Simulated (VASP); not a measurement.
# HfO2 (Fm-3m) in VASP: a series of runs, part 2 of 2

VASP 6.6.1. Earlier steps stand in the parts before.

**3. Dielectric tensor, PBE**

INCAR reads:

```
  ALGO = Normal
  EDIFF = 1E-8
  ENCUT = 520
  GGA = PE
  ISIF = 2
  ISMEAR = 0
  LASPH = True
  LCHARG = False
  LEPSILON = True
  LREAL = False
  LWAVE = False
  NELM = 60
  PREC = Accurate
  SIGMA = 0.01
```

KPOINTS reads:

```
k-points
0
Gamma
  9 9 9
```

POSCAR reads:

```
HfO2
1.0
    0.0000000000      2.5575000000      2.5575000000
    2.5575000000      0.0000000000      2.5575000000
    2.5575000000      2.5575000000      0.0000000000
Hf O
1 2
Direct
    0.0000000000      0.0000000000      0.0000000000
    0.7500000000      0.7500000000      0.7500000000
    0.2500000000      0.2500000000      0.2500000000
```

Potentials or basis: VASP PAW PBE potentials, release 64 (Hf_pv, O).

Command:

```console
$ cat potpaw_PBE.64/Hf_pv/POTCAR potpaw_PBE.64/O/POTCAR > POTCAR
$ mpirun -np 1 vasp_std > vasp.out
```

OUTCAR:

```text
EDIFF = 1E-8
   ENCUT = 520
   GGA = PE
   ISIF = 2
   ISMEAR = 0
   LASPH = True
   LEPSILON = True
   LREAL = False
   NELM = 60
   PREC = Accurate

 ion  position               nearest neighbor table
   1  0.000  0.000  0.000-   2 2.21   2 2.21   2 2.21   2 2.21   3 2.21   3 2.21   3 2.21   3 2.21

   2  0.750  0.750  0.750-   1 2.21   1 2.21   1 2.21   1 2.21
   3  0.250  0.250  0.250-   1 2.21   1 2.21   1 2.21   1 2.21

  LATTYP: Found a face centered cubic cell.
 ALAT       =     5.1150000000

  Lattice vectors:

 A1 = (   0.0000000000,   2.5575000000,   2.5575000000)
 A2 = (   2.5575000000,   0.0000000000,   2.5575000000)
 A3 = (   2.5575000000,   2.5575000000,   0.0000000000)

Analysis of symmetry for initial positions (statically):
=====================================================================
 Subroutine PRICEL returns:
 Original cell was already a primitive cell.

 Routine SETGRP: Setting up the symmetry group for a
 face centered cubic supercell.

[... 658 lines left out ...]
  ---------------------------------------------------
  free energy    TOTEN  =        -0.42314540 eV

  energy without entropy =       -0.42314540

------------------------ aborting loop because EDIFF is reached ----------------------------------------

 PIEZOELECTRIC TENSOR FIELD DIRECTION 3  (e Angst)
 -----------------------------------------------------------------------------
     0.00001  0.00000  0.00000           ( -0.00000  0.00000  0.00000)
     0.00000  0.00001  0.00000           (  0.00000 -0.00000  0.00000)
     0.00000  0.00000 -0.00038           (  0.00000  0.00000  0.00000)

 PIEZOELECTRIC TENSOR FIELD DIRECTION 3  (C/m^2)
 -----------------------------------------------------------------------------
     0.00000  0.00000  0.00000
     0.00000  0.00000  0.00000
     0.00000  0.00000 -0.00018

 MACROSCOPIC STATIC DIELECTRIC TENSOR (including local field effects in DFT)
 ------------------------------------------------------
           5.272427    -0.000000    -0.000000
           0.000000     5.272427    -0.000000
          -0.000000    -0.000000     5.272427
 ------------------------------------------------------

 PIEZOELECTRIC TENSOR (including local field effects)  for field in x, y, z        (e  Angst)
          XX          YY          ZZ          XY          YZ          ZX
  --------------------------------------------------------------------------------
  x     0.00000     0.00000     0.00000     0.00000     0.00000     0.00000
  y     0.00000     0.00000     0.00000     0.00000     0.00000     0.00000
  z     0.00000     0.00000     0.00000     0.00000     0.00000     0.00000

 PIEZOELECTRIC TENSOR (including local field effects)  for field in x, y, z        (C/m^2)
          XX          YY          ZZ          XY          YZ          ZX
  --------------------------------------------------------------------------------
  x     0.00000     0.00000     0.00000     0.00000     0.00000     0.00000
  y     0.00000     0.00000     0.00000     0.00000     0.00000     0.00000
  z     0.00000     0.00000     0.00000     0.00000     0.00000     0.00000

 BORN EFFECTIVE CHARGES (including local field effects) (in |e|, cummulative output)
 ---------------------------------------------------------------------------------
 ion    1
    1     5.50920     0.00000     0.00000
    2     0.00000     5.50920     0.00000
    3     0.00000     0.00000     5.50920
 ion    2
    1    -2.75460     0.00000     0.00000
    2     0.00000    -2.75460     0.00000
    3     0.00000     0.00000    -2.75460
 ion    3
    1    -2.75460     0.00000     0.00000
    2     0.00000    -2.75460     0.00000
    3     0.00000     0.00000    -2.75460
```

Run time: 4.6 min. Hardware: 1 thread of Intel Xeon 6975P-C (Granite Rapids), shared host; peak memory 0.24 GiB.

Results:

```yaml
Band_gap_on_the_k_mesh: 3.84 eV (least direct gap 3.95 eV)
Electronic_dielectric_tensor_diagonal: 5.27
Born_charges_mean_of_the_diagonal: Hf +5.51; O -2.75 e
```

Levels at points of the mesh, in eV from the valence-band top:
| k point | band 7 | band 8 | band 9 | band 10 | band 11 | band 12 | band 13 | band 14 | band 15 |
| --- | --- | --- | --- | --- | --- | --- | --- | --- | --- |
| (0.00, 0.00, 0.00) | -5.13 | -5.13 | -0.54 | -0.54 | -0.54 | 3.86 | 3.86 | 5.67 | 10.14 |

Electronic dielectric tensor:
```
5.27 0.00 0.00
0.00 5.27 0.00
0.00 0.00 5.27
```

Born effective charge tensors (e):
atom 1, Hf
```
5.51 0.00 0.00
0.00 5.51 0.00
0.00 0.00 5.51
```
atom 2, O
```
-2.75  0.00  0.00
 0.00 -2.75  0.00
 0.00  0.00 -2.75
```
atom 3, O
```
-2.75  0.00  0.00
 0.00 -2.75  0.00
 0.00  0.00 -2.75
```

Caveat: spin-orbit coupling is left out, which moves the levels of the heavy elements; an odd mesh through Γ misses points on the zone boundary, where band edges can lie.

**4. Elastic constants, PBE**

INCAR reads:

```
SYSTEM = HfO2
PREC = Accurate
ENCUT = 600
EDIFF = 1E-8
ISMEAR = 0
SIGMA = 0.01
LREAL = .FALSE.
LASPH = .TRUE.
NELM = 100
ALGO = Normal
ISIF = 3
LWAVE = .FALSE.
LCHARG = .FALSE.
GGA = PE
NBANDS = 18
IBRION = 6
NFREE = 2
POTIM = 0.015
NSW = 1
```

KPOINTS reads:

```
Automatic mesh
0
G
  7 7 7
  0 0 0
```

POSCAR is that of step 3.

Command:

```console
$ cat potpaw_PBE.64/Hf_pv/POTCAR potpaw_PBE.64/O/POTCAR > POTCAR
$ mpirun -np 1 vasp_std > vasp.out
```

Wall time 14 min (1 thread of Intel Xeon 6975P-C (Granite Rapids), shared host); peak memory 0.3 GiB.

The run converged. Its results:

* Elastic constants C11, C12, C44: 526, 74, 61 GPa
* Voigt bulk modulus: 225 GPa
* Highest phonon frequency at Γ, LO-TO splitting left out: 551 cm⁻¹

Phonon frequencies in cm⁻¹ (negative: imaginary):
```
              q point                    frequencies
(0.000, 0.000, 0.000)  0 0 0 197 197 197 551 551 551
```

Elastic tensor in Voigt notation (GPa, in the Cartesian axes of the cell as first typed):
```
526  74  74   0   0   0
 74 526  74   0   0   0
 74  74 526   0   0   0
  0   0   0  61   0   0
  0   0   0   0  61   0
  0   0   0   0   0  61
```

Clamped-ion elastic tensor (GPa):
```
526  74  74   0   0   0
 74 526  74   0   0   0
 74  74 526   0   0   0
  0   0   0  78   0   0
  0   0   0   0  78   0
  0   0   0   0   0  78
```

On the elastic constants: the cell is under a tension of 6.2 GPa (a pressure of −6.2 GPa), the mean of the first three numbers on OUTCAR's first "in kB" line. With IBRION = 6, VASP's tables follow a convention in which the nine constants of the upper-left block (C11, C12, …, C33) lack the cell's pressure, while stability, moduli and sound speeds follow from the slopes of stress against strain, which include it. So 6.2 GPa was taken from those nine, and the others, such as C44, are unchanged. That makes C11 526 GPa in place of 532, and the Voigt bulk modulus 225 GPa in place of 231.

Caveat: the cell is under stress, which shifts elastic constants; spin-orbit coupling is left out, which moves the levels of the heavy elements.
